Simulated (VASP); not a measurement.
# HgTe (F-43m) in VASP: vibrations by perturbation theory with LDA

Aim: the vibrations by perturbation theory of HgTe with LDA.

All numbers are computed with VASP 6.6.1; they aren't measurements. Logs are shortened: lines on timing, memory, paths and dates and some standing lists are left out, and cuts for length are marked.

## Step 1: The cell of the first run

It takes space group F-43m (No. 216, cubic). Conventional cell: a = 6.392 Å, b = 6.392 Å, c = 6.392 Å, α = 90.00°, β = 90.00°, γ = 90.00°. Hg (site symmetry -43m) has 4 Te at 2.77 Å within 3.6 Å. Te (site symmetry -43m) has 4 Hg at 2.77 Å within 3.6 Å.

## Step 2: Vibrations by perturbation theory, LDA (32.64 Å³/atom)

INCAR

```
ALGO = Normal
EDIFF = 1E-8
ENCUT = 500
GGA_COMPAT = False
IBRION = 8
ISIF = 2
ISMEAR = -1
LASPH = True
LCHARG = False
LREAL = False
LWAVE = False
NELM = 120
NSW = 1
PREC = Accurate
SIGMA = 0.1
```

KPOINTS

```
k-points
0
Gamma
  10 10 10
```

POSCAR

```
HgTe
1.0
    0.0000000000      3.1959205096      3.1959205096
    3.1959205096      0.0000000000      3.1959205096
    3.1959205096      3.1959205096      0.0000000000
Hg Te
1 1
Direct
    0.0000000000      0.0000000000      0.0000000000
    0.7500000000      0.7500000000      0.7500000000
```

Potentials or basis: VASP PAW LDA potentials, release 64 (Hg, Te).

On the command line:

```
$ cat potpaw_LDA.64/Hg/POTCAR potpaw_LDA.64/Te/POTCAR > POTCAR
$ mpirun -np 1 vasp_std > vasp.out
```

OUTCAR:

```text
EDIFF = 1E-8
   ENCUT = 500
   IBRION = 8
   ISIF = 2
   ISMEAR = -1
   LASPH = True
   LREAL = False
   NELM = 120
   NSW = 1
   PREC = Accurate

 ion  position               nearest neighbor table
   1  0.000  0.000  0.000-   2 2.77   2 2.77   2 2.77   2 2.77
   2  0.750  0.750  0.750-   1 2.77   1 2.77   1 2.77   1 2.77

  LATTYP: Found a face centered cubic cell.
 ALAT       =     6.3918410192

  Lattice vectors:

 A1 = (   0.0000000000,   3.1959205096,   3.1959205096)
 A2 = (   3.1959205096,   0.0000000000,   3.1959205096)
 A3 = (   3.1959205096,   3.1959205096,   0.0000000000)

Analysis of symmetry for initial positions (statically):
=====================================================================
 Subroutine PRICEL returns:
 Original cell was already a primitive cell.

 Routine SETGRP: Setting up the symmetry group for a
 face centered cubic supercell.

 Subroutine GETGRP returns: Found 24 space group operations
 (whereof 24 operations were pure point group operations)
 out of a pool of 48 trial point group operations.

The static configuration has the point symmetry T_d .

Analysis of symmetry for dynamics (positions and initial velocities):
=====================================================================
 Subroutine PRICEL returns:
 Original cell was already a primitive cell.

 Routine SETGRP: Setting up the symmetry group for a
 face centered cubic supercell.

 Subroutine GETGRP returns: Found 24 space group operations
 (whereof 24 operations were pure point group operations)
 out of a pool of 48 trial point group operations.

The dynamic configuration has the point symmetry T_d .

 Subroutine INISYM returns: Found 24 space group operations
 (whereof 24 operations are pure point group operations),
 and found     1 'primitive' translations

----------------------------------------------------------------------------------------

                                     Primitive cell

  volume of cell :      65.2857

  direct lattice vectors                    reciprocal lattice vectors
     0.000000000  3.195920510  3.195920510    -0.156449448  0.156449448  0.156449448
     3.195920510  0.000000000  3.195920510     0.156449448 -0.156449448  0.156449448
     3.195920510  3.195920510  0.000000000     0.156449448  0.156449448 -0.156449448

  length of vectors
     4.519714129  4.519714129  4.519714129     0.270978393  0.270978393  0.270978393

  position of ions in fractional coordinates (direct lattice)
     0.000000000  0.000000000  0.000000000
     0.750000000  0.750000000  0.750000000

  ion indices of the primitive-cell ions
   primitive index   ion index
                 1           1
                 2           2

----------------------------------------------------------------------------------------

 KPOINTS: k-points

Automatic generation of k-mesh.
 Grid dimensions read from file:
 generate k-points for:   10   10   10

 Generating k-lattice:

  Cartesian coordinates                     Fractional coordinates (reciprocal lattice)
    -0.015644945  0.015644945  0.015644945     0.100000000  0.000000000  0.000000000
     0.015644945 -0.015644945  0.015644945     0.000000000  0.100000000  0.000000000
     0.015644945  0.015644945 -0.015644945     0.000000000  0.000000000  0.100000000

  Length of vectors
     0.027097839  0.027097839  0.027097839

  Shift w.r.t. Gamma in fractional coordinates (k-lattice)
     0.000000000  0.000000000  0.000000000
[... 76 lines left out ...]
   GGA     = CA    functional components
   LHFCALC =     F    Hartree Fock is set to
   AEXX    =    0.0000 exact exchange contribution
   IVDW    =     0    specifies the selected vdW correction
   LEPSILON=     F    determine dielectric tensor
   LRPA    =     F    only Hartree local field effects (RPA)
 non-spin polarized calculation
  energy-cutoff  :      500.00
  volume of cell :       65.29
 maximum number of plane-waves:      1676
 NGX is ok and might be reduce to    36

--------------------------------------- Ionic step        1  -------------------------------------------

 number of electron      17.9999998 magnetization

 Free energy of the ion-electron system (eV)
  ---------------------------------------------------
  ext. energy  EPLUGINS =         0.00000000
  ---------------------------------------------------
  free energy    TOTEN  =        -5.03182747 eV

  energy without entropy =       -5.03003500  energy(sigma->0) =       -5.03093124

 E-fermi :   3.4629     XC(G=0):  -9.2481

 val. band max:        3.2722473930   @ k =   0.0000   0.0000   0.0000
 cond. band min:       3.7895690126   @ k =   0.1000   0.0000   0.0000
 fundamental gap:      0.5173216196
 Fermi energy:         3.4628985419

 k-point     1 :       0.0000    0.0000    0.0000
  band No.  band energies     occupation
      1      -9.0187      2.00000
      2      -4.3072      2.00000
      3      -4.3072      2.00000
      4      -4.3072      2.00000
      5      -3.7323      2.00000
      6      -3.7323      2.00000
      7       2.4875      1.99988
      8       3.2722      1.74125
      9       3.2722      1.74125
     10       3.2722      1.74125
     11       7.3681      0.00000
     12       7.3681      0.00000
     13       7.3681      0.00000
[... 354 lines left out ...]
  band No.  band energies     occupation
      1      -8.3633      2.00000
      2      -4.1644      2.00000
      3      -4.0358      2.00000
      4      -4.0110      2.00000
      5      -3.6822      2.00000
      6      -3.6406      2.00000
      7      -1.4250      2.00000
      8       1.0774      2.00000
      9       1.2818      2.00000
     10       5.2809      0.00000
     11       6.0762      0.00000
     12       9.6351      0.00000
     13      10.4444      0.00000

 [... further k-points ...]
[... 5 lines left out ...]
  --------------------------------------------------------------------------------------
  -------------------------------------------------------------------------------------
  Total        0.5345162      0.5345162      0.5345162      0.0000000     -0.0000000     -0.0000000
  in kB       13.1175744     13.1175744     13.1175744      0.0000000     -0.0000000     -0.0000000
  external PRESSURE =      13.1175744 kB  Pullay stress =       0.0000000 kB

 VOLUME and BASIS-vectors are now :
 -----------------------------------------------------------------------------
  energy-cutoff  :      500.00
  volume of cell :       65.29
      direct lattice vectors                 reciprocal lattice vectors
     0.000000000  3.195920510  3.195920510    -0.156449448  0.156449448  0.156449448
     3.195920510  0.000000000  3.195920510     0.156449448 -0.156449448  0.156449448
     3.195920510  3.195920510  0.000000000     0.156449448  0.156449448 -0.156449448

 POSITION                                       TOTAL-FORCE (eV/Angst)
 -----------------------------------------------------------------------------------
      0.00000      0.00000      0.00000        -0.000000     -0.000000      0.000000
      4.79388      4.79388      4.79388         0.000000      0.000000     -0.000000
 -----------------------------------------------------------------------------------
    total drift:                               -0.000000     -0.000000     -0.000000

  FREE ENERGIE OF THE ION-ELECTRON SYSTEM (eV)
  ---------------------------------------------------
  free  energy   TOTEN  =        -5.0318274702 eV

  energy  without entropy=       -5.0300350015  energy(sigma->0) =       -5.03093124

[... ionic steps 2 to 3 ...]

--------------------------------------- Ionic step        4  -------------------------------------------

------------------------ aborting loop because EDIFF is reached ----------------------------------------

[... ionic steps 5 to 6 ...]

--------------------------------------- Ionic step        7  -------------------------------------------

 Free energy of the ion-electron system (eV)
  ---------------------------------------------------
  ---------------------------------------------------
  free energy    TOTEN  =        -0.04855634 eV

  energy without entropy =       -0.04855634

------------------------ aborting loop because EDIFF is reached ----------------------------------------

 INTERNAL STRAIN TENSOR  FOR ION    2  DIRECTION 1   (eV/Angst):
 -----------------------------------------------------------------------------
     0.00199  0.00000  0.00000
     0.00000  0.00347  6.29238
     0.00000  6.29238  0.00347

 INTERNAL STRAIN TENSOR FOR ION    2 for displacements in x,y,z  (eV/Angst):
          X           Y           Z          XY          YZ          ZX
  --------------------------------------------------------------------------------
  x     0.00000     0.00000     0.00000     0.00000     6.29238     0.00000
  y     0.00000     0.00000     0.00000     0.00000     0.00000     6.29238
  z     0.00000     0.00000     0.00000     6.29238     0.00000     0.00000

 SECOND DERIVATIVES (NOT SYMMETRIZED)
 ------------------------------------
               1X          1Y          1Z          2X          2Y          2Z
  1X    -4.397746    0.000000    0.000000    4.397746    0.000000    0.000000
  1Y     0.000000   -4.397746    0.000000    0.000000    4.397746    0.000000
  1Z     0.000000    0.000000   -4.397746    0.000000    0.000000    4.397746
  2X     4.402173    0.000000    0.000000   -4.402173    0.000000    0.000000
  2Y     0.000000    4.402173    0.000000    0.000000   -4.402173    0.000000
  2Z     0.000000    0.000000    4.402173    0.000000    0.000000   -4.402173

 Eigenvectors and eigenvalues of the dynamical matrix
 ----------------------------------------------------

   1 f  =    3.713488 THz    23.332536 2PiTHz  123.868641 cm-1    15.357747 meV
             X         Y         Z           dx          dy          dz
      0.000000  0.000000  0.000000     0.000000    0.623346    0.000000
      4.793881  4.793881  4.793881     0.000000   -0.781946    0.000000
[... 21 lines left out ...]
   6 f/i=    0.000911 THz     0.005721 2PiTHz    0.030373 cm-1     0.003766 meV
             X         Y         Z           dx          dy          dz
      0.000000  0.000000  0.000000     0.000000    0.000000    0.781946
      4.793881  4.793881  4.793881     0.000000    0.000000    0.623346

--------------------------------------------------------------------------------------------------------

 ELASTIC MODULI CONTR FROM IONIC RELAXATION (kBar)
 Direction    XX          YY          ZZ          XY          YZ          ZX
 --------------------------------------------------------------------------------
 XX          -0.0000      0.0000      0.0000      0.0000     -0.0000      0.0000
 YY           0.0000     -0.0000      0.0000      0.0000      0.0000     -0.0000
 ZZ           0.0000      0.0000     -0.0000     -0.0000      0.0000      0.0000
 XY           0.0000      0.0000     -0.0000   -232.7241      0.0000      0.0000
 YZ          -0.0000      0.0000      0.0000      0.0000   -232.7241      0.0000
 ZX           0.0000     -0.0000      0.0000      0.0000      0.0000   -232.7241
 --------------------------------------------------------------------------------
```

It took 7.9 min on 1 thread of Intel Xeon 8481C, shared host; peak memory 0.45 GiB.

Results:

```
Highest phonon frequency at Γ, LO-TO splitting left out : 124 cm⁻¹
```

Phonon frequencies in cm⁻¹ (negative: imaginary):
```tsv
q point	frequencies
(0.000, 0.000, 0.000)	0 0 0 124 124 124
```

Caveat: the cell stands under pressure or tension, which shifts response properties; spin-orbit coupling is left out, which moves the levels of the heavy elements.
